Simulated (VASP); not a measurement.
SiC, 2 atoms in the cell. The cell holds a slab with vacuum, 2 atoms: a = 3.066 Å, b = 3.066 Å, c = 22.600 Å, α = 90.00°, β = 90.00°, γ = 120.00°. 

```yaml
Program: VASP 6.6.1
Task: single point
Functional: PBE
Dispersion: D4
Potentials_or_basis: VASP PAW PBE potentials, release 64 (Si, C)
Cutoff: 520 eV
k_mesh: 12 × 12 × 1
Occupations: gaussian, width 0.04 eV
Spin: no spin polarisation
Dipole_correction: yes
Further_INCAR_settings: ALGO = Normal; EDIFF = 1e-06; NBANDS = 11; NELMDL = -8
```

Potentials or basis: VASP PAW PBE potentials, release 64 (Si, C).

Command:

```sh
$ cat potpaw_PBE.64/Si/POTCAR potpaw_PBE.64/C/POTCAR > POTCAR
$ mpirun -np 1 vasp_std > vasp.out
```

Hardware: 1 thread of AMD EPYC 7R13, on a shared host.

Problem. Estimate the wall time of this run.

Solution. Run time: 64 s on 1 thread of AMD EPYC 7R13, on a shared host, peak memory 0.27 GiB. Counts: scf iterations 24, k points 19.
